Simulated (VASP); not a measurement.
# PbO (P4/nmm) in VASP: settings compared

The runs below take PbO through relaxation of shape and atoms at fixed volume, single point, with revPBE, PBE.

Everything below comes from runs of VASP 6.6.1. Logs are shortened: lines on timing, memory, paths and dates and some standing lists are left out, and cuts for length are marked.

## (1) The cell of the first run

Symmetry: P4/nmm, No. 129, tetragonal system. The conventional cell has a = 4.061 Å, b = 4.061 Å, c = 6.437 Å, α = 90.00°, β = 90.00°, γ = 90.00°. Pb (site symmetry 4mm) has 4 O at 2.35 Å within 3.1 Å. Within 3.1 Å of O (site symmetry -4m2) lie 4 Pb at 2.35 Å and 4 O at 2.87 Å.

## (2) Relaxation of shape and atoms at fixed volume, revPBE (26.54 Å³/atom)

The input, INCAR:

```
ALGO     = Normal         # electronic algorithm
EDIFF    = 1E-7           # SCF threshold, eV
EDIFFG   = -0.01          # ionic threshold
ENCUT    = 600            # plane-wave cutoff, eV
GGA      = RE             # functional
GGA_COMPAT= F            
IBRION   = 2              # ionic algorithm
ISIF     = 4              # what is computed and relaxed
ISMEAR   = 0              # smearing method
LASPH    = T              # aspherical terms in the spheres
LCHARG   = F              # write CHGCAR
LREAL    = F              # projectors in reciprocal space
LWAVE    = F              # write WAVECAR
NELM     = 120            # most SCF steps
NELMIN   = 4            
NSW      = 60             # ionic steps
PREC     = Accurate       # precision mode
SIGMA    = 0.05           # smearing width, eV
```

The input, KPOINTS:

```
k-points
0
Gamma
  6 6 6
```

The input, POSCAR:

```
PbO
1.0
    4.0605738519      0.0000000000      0.0000000000
    0.0000000000      4.0605738519      0.0000000000
    0.0000000000      0.0000000000      6.4374500103
Pb O
2 2
Direct
    0.5000000000      0.0000000000      0.1840093513
    0.0000000000      0.5000000000      0.8159906487
    0.0000000000      0.0000000000      0.0000000000
    0.5000000000      0.5000000000      0.0000000000
```

Potentials or basis: VASP PAW PBE potentials, release 64 (Pb_d, O).

The run is started by

```console
cat potpaw_PBE.64/Pb_d/POTCAR potpaw_PBE.64/O/POTCAR > POTCAR
mpirun -np 1 vasp_std > vasp.out
```

OUTCAR:

```text
EDIFF = 1E-7
   EDIFFG = -0.01
   ENCUT = 600
   GGA = RE
   IBRION = 2
   ISIF = 4
   ISMEAR = 0
   LASPH = T
   LREAL = F
   NELM = 120
   NELMIN = 4
   NSW = 60
   PREC = Accurate

 ion  position               nearest neighbor table
   1  0.500  0.000  0.184-   3 2.35   4 2.35   4 2.35   3 2.35   2 3.72   2 3.72   2 3.72   2 3.72

   2  0.000  0.500  0.816-   3 2.35   4 2.35   3 2.35   4 2.35   1 3.72   1 3.72   1 3.72   1 3.72

   3  0.000  0.000  0.000-   1 2.35   2 2.35   2 2.35   1 2.35
   4  0.500  0.500  0.000-   1 2.35   2 2.35   1 2.35   2 2.35

  LATTYP: Found a simple tetragonal cell.
 ALAT       =     4.0605738519
 C/A-ratio  =     1.5853547417

  Lattice vectors:

 A1 = (   4.0605738519,   0.0000000000,   0.0000000000)
 A2 = (   0.0000000000,   4.0605738519,   0.0000000000)
 A3 = (   0.0000000000,   0.0000000000,   6.4374500103)

Analysis of symmetry for initial positions (statically):
=====================================================================
 Subroutine PRICEL returns:
 Original cell was already a primitive cell.

 Routine SETGRP: Setting up the symmetry group for a
 simple tetragonal supercell.

 Subroutine GETGRP returns: Found 16 space group operations
 (whereof  8 operations were pure point group operations)
 out of a pool of 16 trial point group operations.

The static configuration has the point symmetry D_2d.
 The point group associated with its full space group is D_4h.

Analysis of symmetry for dynamics (positions and initial velocities):
=====================================================================
 Subroutine PRICEL returns:
 Original cell was already a primitive cell.

 Routine SETGRP: Setting up the symmetry group for a
 simple tetragonal supercell.

 Subroutine GETGRP returns: Found 16 space group operations
 (whereof  8 operations were pure point group operations)
 out of a pool of 16 trial point group operations.

The dynamic configuration has the point symmetry D_2d.
 The point group associated with its full space group is D_4h.

 Subroutine INISYM returns: Found 16 space group operations
 (whereof  8 operations are pure point group operations),
 and found     1 'primitive' translations

----------------------------------------------------------------------------------------

                                     Primitive cell

  volume of cell :     106.1423

  direct lattice vectors                    reciprocal lattice vectors
     4.060573852  0.000000000  0.000000000     0.246270610  0.000000000  0.000000000
[... 95 lines left out ...]
   NFREE  =      1    steps in history (QN), initial steepest desc. (CG)
   ISIF   =      4    stress and relaxation
   ISYM   =      2    0-nonsym 1-usesym 2-fastsym
   POTIM  = 0.5000    time-step for ionic-motion
   TEBEG  =    0.0;   TEEND  =   0.0 temperature during run
   PSTRESS=    0.0 pullay stress
   NELECT =      40.0000    total number of electrons
   NUPDOWN=      -1.0000    fix difference up-down
   EMIN   =  10.00;   EMAX   =-10.00  energy-range for DOS
   EFERMI =   0.00;   METHOD = LEGACY
   ISMEAR =     0;   SIGMA  =   0.05  broadening in eV -4-tet -1-fermi 0-gaus
   EFERMI_NEDOS =   21; number of points for ismear=-14 and -15
   IALGO  =     38    algorithm
   IMIX   =      4    mixing-type and parameters
     AMIX     =   0.40;   BMIX     =  1.00
     AMIX_MAG =   1.60;   BMIX_MAG =  1.00
  volume/ion in A,a.u.               =      26.54       179.07
  Fermi-wavevector in a.u.,A,eV,Ry     =   1.182493  2.234588 19.024888  1.398290
  Thomas-Fermi vector in A             =   2.318746
   LORBIT       =      0    0 simple, 1 ext, 2 COOP (PROOUT), +10 PAW based schemes
   GGA     = RE    functional components
   LHFCALC =     F    Hartree Fock is set to
   AEXX    =    0.0000 exact exchange contribution
   IVDW    =     0    specifies the selected vdW correction
   LEPSILON=     F    determine dielectric tensor
   LRPA    =     F    only Hartree local field effects (RPA)
 conjugate gradient relaxation of ions
 non-spin polarized calculation
 Gauss-broadening in eV      SIGMA  =   0.05
  energy-cutoff  :      600.00
  volume of cell :      106.14
 maximum number of plane-waves:      3576
   NGX = 17   NGY = 17   NGZ = 25

--------------------------------------- Ionic step        1  -------------------------------------------

 number of electron      40.0000019 magnetization

 Free energy of the ion-electron system (eV)
  ---------------------------------------------------
  ext. energy  EPLUGINS =         0.00000000
  ---------------------------------------------------
  free energy    TOTEN  =       -20.31566463 eV

  energy without entropy =      -20.31566463  energy(sigma->0) =      -20.31566463

------------------------ aborting loop because EDIFF is reached ----------------------------------------

  FORCE on cell =-STRESS in cart. coord.  units (eV):
  Direction    XX          YY          ZZ          XY          YZ          ZX
  --------------------------------------------------------------------------------------
  -------------------------------------------------------------------------------------
  Total        0.9921761      0.9921761      0.7395596      0.0000000      0.0000000     -0.0000000
  in kB       14.9765115     14.9765115     11.1633639      0.0000000      0.0000000     -0.0000000
  external PRESSURE =      13.7054623 kB  Pullay stress =       0.0000000 kB
[... 139 lines left out ...]
--------------------------------------- Ionic step        5  -------------------------------------------

 number of electron      40.0000017 magnetization

 Free energy of the ion-electron system (eV)
  ---------------------------------------------------
  ext. energy  EPLUGINS =         0.00000000
  ---------------------------------------------------
  free energy    TOTEN  =       -20.32603595 eV

  energy without entropy =      -20.32603595  energy(sigma->0) =      -20.32603595

 E-fermi :   2.9781     XC(G=0):  -7.9345

 val. band max:        2.7114766540   @ k =   0.0000   0.0000   0.0000
 cond. band min:       4.5137518744   @ k =   0.0000   0.0000   0.0000
 fundamental gap:      1.8022752203
 Fermi energy:         2.9781464028

 k-point     1 :       0.0000    0.0000    0.0000
  band No.  band energies     occupation
      1     -14.9626      2.00000
      2     -14.6404      2.00000
      3     -13.0835      2.00000
      4     -13.0835      2.00000
      5     -13.0477      2.00000
      6     -13.0335      2.00000
[... 637 lines left out ...]
     23       8.2500      0.00000
     24       8.2500      0.00000

 [... further k-points ...]
[... 5 lines left out ...]
  --------------------------------------------------------------------------------------
  -------------------------------------------------------------------------------------
  Total        0.0475658      0.0475658      0.0461282      0.0000000      0.0000000      0.0000000
  in kB        0.7179867      0.7179867      0.6962866      0.0000000      0.0000000      0.0000000
  external PRESSURE =       0.7107533 kB  Pullay stress =       0.0000000 kB
[... 19 lines left out ...]
  FREE ENERGIE OF THE ION-ELECTRON SYSTEM (eV)
  ---------------------------------------------------
  free  energy   TOTEN  =       -20.3260359506 eV

  energy  without entropy=      -20.3260359506  energy(sigma->0) =      -20.32603595

 reached required accuracy - stopping structural energy minimisation
```

CONTCAR:

```text
PbO
   1.00000000000000
     4.0960569033460024    0.0000000000000000   -0.0000000000000000
     0.0000000000000000    4.0960569033460024    0.0000000000000000
     0.0000000000000000    0.0000000000000000    6.3264012613154605
  Pb              O
     2     2
Direct
     0.5000000000000000    0.0000000000000000    0.1882873335994893
     0.0000000000000000    0.5000000000000000    0.8117126664005107
     0.0000000000000000    0.0000000000000000    0.0000000000000000
     0.5000000000000000    0.5000000000000000    0.0000000000000000

  0.00000000E+00  0.00000000E+00  0.00000000E+00
  0.00000000E+00  0.00000000E+00  0.00000000E+00
  0.00000000E+00  0.00000000E+00  0.00000000E+00
  0.00000000E+00  0.00000000E+00  0.00000000E+00
```

Run time: 8.6 min. Hardware: 1 thread of Oxide Virtual Turin-like, shared host; peak memory 0.26 GiB.

What came out:

```yaml
Free_energy: -20.3260 eV
Energy_gained_by_relaxing: 2.6 meV/atom
Ionic_steps: 5
Pressure_after_relaxing: 0.1 GPa
Band_gap_on_the_k_mesh: 1.80 eV
```

The path:
| step | energy change (eV) | largest force (eV/Å) | pressure (GPa) | volume (Å³) |
| --- | --- | --- | --- | --- |
| 1 | 0.0000 | 0.3023 | 1.37 | 106.14 |
| 2 | -0.0064 | 0.0995 | 0.75 | 106.14 |
| 3 | -0.0076 | 0.0307 | 0.36 | 106.14 |
| 4 | -0.0090 | 0.0204 | 0.27 | 106.14 |
| 5 | -0.0104 | 0.0014 | 0.07 | 106.14 |

Final structure:
```
CELL_PARAMETERS angstrom
4.09606 0.00000 0.00000
0.00000 4.09606 0.00000
0.00000 0.00000 6.32640
ATOMIC_POSITIONS crystal
Pb 0.50000 0.00000 0.18829
Pb 0.00000 0.50000 0.81171
O 0.00000 0.00000 0.00000
O 0.50000 0.50000 0.00000
```

Caveat: the PAW data sets were made with another functional, which shifts forces and pressure a little; spin-orbit coupling is left out, which moves the levels of the heavy elements. A k mesh can miss the band edges.

## (3) Single point, PBE, collinear spin, ferromagnetic start

This run uses another cell than the first one, of 19.83 Å³/atom.

The input, INCAR:

```
SYSTEM = PbO
ALGO = Normal
EDIFF = 1E-6
ENCUT = 600
GGA = PE
GGA_COMPAT = .False.
ISIF = 2
ISMEAR = 0
ISPIN = 2
LASPH = .True.
LCHARG = .False.
LORBIT = 11
LREAL = .False.
LWAVE = .False.
MAGMOM = 0.2 0.2 0.2 0.2
NBANDS = 32
NELM = 200
PREC = Accurate
SIGMA = 0.05
```

The input, KPOINTS:

```
k-points
0
Gamma
  6 6 6
  0 0 0
```

The input, POSCAR:

```
PbO
1.0
    4.0218434757      0.0000000000      0.0000000000
    0.0000000000      4.0218434757      0.0000000000
    0.0000000000      0.0000000000      4.9042161873
Pb O
2 2
Direct
    0.5000000000      0.0000000000      0.2421217490
    0.0000000000      0.5000000000      0.7578782510
    0.0000000000      0.0000000000      0.0000000000
    0.5000000000      0.5000000000      0.0000000000
```

Potentials or basis: VASP PAW PBE potentials, release 64 (Pb_d, O).

The run is started by

```console
cat potpaw_PBE.64/Pb_d/POTCAR potpaw_PBE.64/O/POTCAR > POTCAR
mpirun -np 1 vasp_std > vasp.out
```

It took 4.4 min on 1 thread of Oxide Virtual Turin-like, shared host; peak memory 0.31 GiB.

The run converged. Its results:

- Free energy: -21.4408 eV
- Pressure: 2.7 GPa
- Largest force: 0.037 eV/Å
- Band gap on the k mesh: 1.20 eV (least direct gap 2.11 eV)
- Net moment: 0.00 μB per cell
- Valence electrons inside the program's atomic spheres: Pb 11.87; O 4.96

Forces in eV/Å, atoms in the order of the input:
```
Pb   0.000  0.000  0.037
Pb   0.000  0.000 -0.037
O    0.000  0.000  0.000
O    0.000  0.000  0.000
```

Stress tensor (GPa, compression positive):
```
2.76 0.00 0.00
0.00 2.76 0.00
0.00 0.00 2.56
```

Levels at points of the mesh, in eV from the valence-band top:
Spin up:
```
           k point  band 17  band 18  band 19  band 20  band 21  band 22  band 23  band 24
(0.00, 0.00, 0.00)    -1.55    -1.53    -1.53     0.00     2.51     5.54     5.54     5.79
(0.50, 0.00, 0.00)    -2.85    -2.85    -1.52    -1.52     3.51     3.51     6.61     6.61
(0.50, 0.50, 0.00)    -1.52    -1.52    -0.92    -0.92     1.20     1.20     5.40     5.40
(0.00, 0.00, 0.50)    -1.61    -1.56    -1.56    -0.73     2.00     3.92     3.92     4.12
(0.50, 0.00, 0.50)    -2.80    -2.80    -0.85    -0.85     3.21     3.21     6.21     6.21
(0.50, 0.50, 0.50)    -2.20    -2.20    -0.92    -0.92     3.53     3.53     4.98     4.98
```
Spin down:
```
           k point  band 16  band 17  band 18  band 19  band 20  band 21  band 22  band 23  band 24  band 25
(0.00, 0.00, 0.00)    -4.09    -1.55    -1.53    -1.53     0.00     2.51     5.54     5.54     5.79     6.81
(0.50, 0.00, 0.00)    -2.97    -2.85    -2.85    -1.52    -1.52     3.51     3.51     6.61     6.61     6.74
(0.50, 0.50, 0.00)    -3.17    -1.52    -1.52    -0.92    -0.92     1.20     1.20     5.40     5.40     8.14
(0.00, 0.00, 0.50)    -3.90    -1.61    -1.56    -1.56    -0.73     2.00     3.92     3.92     4.12     8.79
(0.50, 0.00, 0.50)    -3.52    -2.80    -2.80    -0.85    -0.85     3.21     3.21     6.21     6.21     7.46
(0.50, 0.50, 0.50)    -3.70    -2.20    -2.20    -0.92    -0.92     3.53     3.53     4.98     4.98     5.77
```

Caveat: spin-orbit coupling is left out, which moves the levels of the heavy elements. A k mesh can miss the band edges.

(Continued in part 2 of 2.)
